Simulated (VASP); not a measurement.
Set up this calculation in VASP 6.6.1, as the native input.

| Property | Result |
| --- | --- |
| Task | single point |
| Functional | r2SCAN |
| Potentials or basis | VASP PAW PBE potentials, release 64 (Re, Sb) |
| Cutoff | 660 eV |
| k mesh | 8 × 8 × 8 |
| Occupations | gaussian, width 0.0214 eV |
| Spin | no spin polarisation |
| Dipole correction | no |
| Further INCAR settings | ALGO = Normal; EDIFF = 1e-06; NBANDS = 13 |

The system is ReSb.

```
CELL_PARAMETERS angstrom
0.00000 2.94216 2.94216
2.94216 0.00000 2.94216
2.94216 2.94216 0.00000
ATOMIC_POSITIONS crystal
Re 0.00000 0.00000 0.00000
Sb 0.25000 0.25000 0.25000
```

The input as run:

POSCAR

```
ReSb
1.0
    0.0000000000      2.9421550000      2.9421550000
    2.9421550000      0.0000000000      2.9421550000
    2.9421550000      2.9421550000      0.0000000000
Re Sb
1 1
Direct
    0.0000000000      0.0000000000      0.0000000000
    0.2500000000      0.2500000000      0.2500000000
```

INCAR.step1

```
SYSTEM = ReSb
ALGO = Normal
EDIFF = 1E-5
ENCUT = 660
GGA = PE
GGA_COMPAT = .False.
ISMEAR = 0
LASPH = .True.
LCHARG = .False.
LREAL = .False.
LWAVE = .True.
NBANDS = 13
NELM = 120
PREC = Accurate
SIGMA = 0.0214
```

INCAR.step2

```
SYSTEM = ReSb
ALGO = Normal
EDIFF = 1E-6
ENCUT = 660
GGA_COMPAT = .False.
ISIF = 2
ISMEAR = 0
ISTART = 1
LASPH = .True.
LCHARG = .True.
LELF = .True.
LMIXTAU = .True.
LREAL = .False.
LVHAR = .True.
LWAVE = .False.
METAGGA = R2SCAN
NBANDS = 13
NELM = 120
PREC = Accurate
SIGMA = 0.0214
```

KPOINTS

```
k-points
0
Gamma
  8 8 8
  0 0 0
```

Potentials or basis: VASP PAW PBE potentials, release 64 (Re, Sb).

Launch:

```console
$ cat potpaw_PBE.64/Re/POTCAR potpaw_PBE.64/Sb/POTCAR > POTCAR
$ cp INCAR.step1 INCAR
$ mpirun -np 1 vasp_std > vasp.out
$ cp INCAR.step2 INCAR
$ mpirun -np 1 vasp_std > vasp.out
```

It gave:

- Pressure: 6.1 GPa
- Band gap on the k mesh: 0.02 eV (least direct gap 0.03 eV)

Caveat: the cell stands under pressure; the PAW data sets were made with another functional, which shifts forces and pressure a little; spin-orbit coupling is left out, which moves the levels of the heavy elements.

Run time: 2.5 min on 1 thread of Intel Xeon 8481C, with other jobs on the host, peak memory 0.23 GiB.
